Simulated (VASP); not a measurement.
# ZnSe (F-43m) in VASP: notebook, part 2 of 2

VASP 6.6.1.

## 4. Single point, r2SCANh

This run uses another cell than the first one, of 21.85 Å³/atom.

POSCAR

```
ZnSe
1.0
    0.0000000000      2.7955007105      2.7955007105
    2.7955007105      0.0000000000      2.7955007105
    2.7955007105      2.7955007105      0.0000000000
Se Zn
1 1
Direct
    0.7500000000      0.7500000000      0.7500000000
    0.0000000000      0.0000000000      0.0000000000
```

INCAR.step1

```
PREC = Accurate
ENCUT = 520
EDIFF = 1E-5
ISMEAR = -1
SIGMA = 0.05
LREAL = F
LASPH = T
NELM = 80
ALGO = Normal
ISIF = 2
LWAVE = T
LCHARG = F
NBANDS = 16
GGA = PE
```

INCAR.step2

```
PREC = Accurate
ENCUT = 520
EDIFF = 1E-7
ISMEAR = -1
SIGMA = 0.05
LREAL = F
LASPH = T
NELM = 80
ALGO = Normal
ISIF = 2
LWAVE = F
LCHARG = F
METAGGA = R2SCAN
LHFCALC = T
AEXX = 0.1
LMIXTAU = T
PRECFOCK = Normal
NBANDS = 16
ISTART = 1
```

KPOINTS

```
regular mesh
0
Gamma
  4 4 4
```

Potentials or basis: VASP PAW PBE potentials, release 64 (Se, Zn).

Launch:

```console
$ cat potpaw_PBE.64/Se/POTCAR potpaw_PBE.64/Zn/POTCAR > POTCAR
$ cp INCAR.step1 INCAR
$ mpirun -np 1 vasp_std > vasp.out
$ cp INCAR.step2 INCAR
$ mpirun -np 1 vasp_std > vasp.out
```

OUTCAR:

```text
PREC = Accurate
   ENCUT = 520
   EDIFF = 1E-7
   ISMEAR = -1
   LREAL = F
   LASPH = T
   NELM = 80
   ISIF = 2
   METAGGA = R2SCAN
   LHFCALC = T
   AEXX = 0.1
   PRECFOCK = Normal
   ISTART = 1

 ion  position               nearest neighbor table
   1  0.750  0.750  0.750-   2 2.42   2 2.42   2 2.42   2 2.42
   2  0.000  0.000  0.000-   1 2.42   1 2.42   1 2.42   1 2.42

  LATTYP: Found a face centered cubic cell.
 ALAT       =     5.5910014210

  Lattice vectors:

 A1 = (   0.0000000000,   2.7955007105,   2.7955007105)
 A2 = (   2.7955007105,   0.0000000000,   2.7955007105)
 A3 = (   2.7955007105,   2.7955007105,   0.0000000000)

Analysis of symmetry for initial positions (statically):
=====================================================================
 Subroutine PRICEL returns:
 Original cell was already a primitive cell.

 Routine SETGRP: Setting up the symmetry group for a
 face centered cubic supercell.

[... 152 lines left out ...]
  ---------------------------------------------------
  free energy    TOTEN  =       -23.85064639 eV

  energy without entropy =      -23.85064639  energy(sigma->0) =      -23.85064639

 E-fermi :   2.3710     XC(G=0):  -9.2202

 val. band max:        1.3075957401   @ k =   0.0000   0.0000   0.0000
 cond. band min:       4.0033897599   @ k =   0.0000   0.0000   0.0000
 fundamental gap:      2.6957940199
 Fermi energy:         2.3709897138

 k-point     1 :       0.0000    0.0000    0.0000
  band No.  band energies     occupation
      1     -13.0845      2.00000
      2      -6.2060      2.00000
      3      -6.2060      2.00000
      4      -6.2060      2.00000
      5      -5.7869      2.00000
      6      -5.7869      2.00000
[... 129 lines left out ...]
      3      -5.9800      2.00000
      4      -5.8285      2.00000
      5      -5.8136      2.00000
      6      -5.4367      2.00000
[... 8 lines left out ...]
     15      16.8205      0.00000
     16      17.2041      0.00000

------------------------ aborting loop because EDIFF is reached ----------------------------------------

  FORCE on cell =-STRESS in cart. coord.  units (eV):
  Direction    XX          YY          ZZ          XY          YZ          ZX
  --------------------------------------------------------------------------------------
  -------------------------------------------------------------------------------------
  Total        0.8608247      0.8608247      0.8608247     -0.0000000     -0.0000000     -0.0000000
  in kB       31.5657777     31.5657777     31.5657777     -0.0000000     -0.0000000     -0.0000000
  external PRESSURE =      31.5657777 kB  Pullay stress =       0.0000000 kB

 VOLUME and BASIS-vectors are now :
 -----------------------------------------------------------------------------
  energy-cutoff  :      520.00
  volume of cell :       43.69
      direct lattice vectors                 reciprocal lattice vectors
     0.000000000  2.795500710  2.795500710    -0.178858835  0.178858835  0.178858835
     2.795500710  0.000000000  2.795500710     0.178858835 -0.178858835  0.178858835
     2.795500710  2.795500710  0.000000000     0.178858835  0.178858835 -0.178858835

 POSITION                                       TOTAL-FORCE (eV/Angst)
 -----------------------------------------------------------------------------------
      4.19325      4.19325      4.19325        -0.000000     -0.000000     -0.000000
      0.00000      0.00000      0.00000         0.000000      0.000000      0.000000
 -----------------------------------------------------------------------------------
    total drift:                               -0.000055     -0.000045     -0.000044

  FREE ENERGIE OF THE ION-ELECTRON SYSTEM (eV)
  ---------------------------------------------------
  free  energy   TOTEN  =       -23.8506463866 eV

  energy  without entropy=      -23.8506463865  energy(sigma->0) =      -23.85064639
```

OUTCAR.step1:

```text
PREC = Accurate
   ENCUT = 520
   EDIFF = 1E-5
   ISMEAR = -1
   LREAL = F
[... 355 lines left out ...]
      4.19325      4.19325      4.19325         0.000000      0.000000      0.000000
      0.00000      0.00000      0.00000        -0.000000     -0.000000     -0.000000
 -----------------------------------------------------------------------------------
    total drift:                               -0.000000     -0.000000     -0.000001

  FREE ENERGIE OF THE ION-ELECTRON SYSTEM (eV)
  ---------------------------------------------------
  free  energy   TOTEN  =        -5.9059563234 eV

  energy  without entropy=       -5.9059562795  energy(sigma->0) =       -5.90595630
```

OSZICAR.step1:

```text
N       E                     dE             d eps       ncg     rms          rms(c)
DAV:   1     0.901166832203E+02    0.90117E+02   -0.88309E+03   256   0.127E+03
DAV:   2    -0.840070797816E+00   -0.90957E+02   -0.85453E+02   288   0.256E+02
DAV:   3    -0.617064038629E+01   -0.53306E+01   -0.53139E+01   312   0.610E+01
DAV:   4    -0.621078329061E+01   -0.40143E-01   -0.40140E-01   304   0.569E+00
DAV:   5    -0.621096890499E+01   -0.18561E-03   -0.18561E-03   328   0.345E-01    0.515E+00
DAV:   6    -0.592739009369E+01    0.28358E+00   -0.54186E-01   352   0.243E+01    0.390E+00
DAV:   7    -0.590544730585E+01    0.21943E-01   -0.17957E-01   296   0.368E+00    0.164E+00
DAV:   8    -0.590553064452E+01   -0.83339E-04   -0.48699E-03   336   0.731E-01    0.490E-01
DAV:   9    -0.590584082141E+01   -0.31018E-03   -0.12353E-03   280   0.269E-01    0.690E-02
DAV:  10    -0.590596534196E+01   -0.12452E-03   -0.22995E-04   312   0.110E-01    0.268E-02
DAV:  11    -0.590595632337E+01    0.90186E-05   -0.45085E-05   288   0.508E-02
   1 F= -.59059563E+01 E0= -.59059563E+01  d E =-.438878E-07
```

It took 7.5 min on 1 thread of Intel Xeon Platinum 8488C (Sapphire Rapids), shared host; peak memory 0.18 GiB.

Results:

* Free energy: -23.8506 eV
* Pressure: 3.2 GPa
* Band gap on the k mesh: 2.70 eV

Caveat: the k points lie up to 0.49 Å⁻¹ apart; the PAW data sets were made with another functional, which shifts forces and pressure a little.

## 5. Summary

| level | cell | share of exact exchange | gap on the mesh (eV) | pressure (GPa) |
| --- | --- | --- | --- | --- |
| r2SCAN50 | a = 4.086 Å, angles 60.0°, 2 atoms | 0.5 | 4.83 | -4.1 |
| r2SCANh | a = 3.926 Å, angles 60.0°, 2 atoms | 0.1 | 2.80 | 4.9 |
| r2SCANh | a = 3.953 Å, angles 60.0°, 2 atoms | 0.1 | 2.70 | 3.2 |

Alike in all rows: task single point; potentials or basis VASP PAW PBE potentials, release 64 (Se, Zn); no spin polarisation; k mesh 4 × 4 × 4; cutoff (eV) 520; smearing fermi-dirac 0.05 eV.

Caveats: all runs use coarse meshes; the PAW data sets were made with another functional, which shifts forces and pressure a little.

Absolute energies hang on the potentials; compare differences alone.
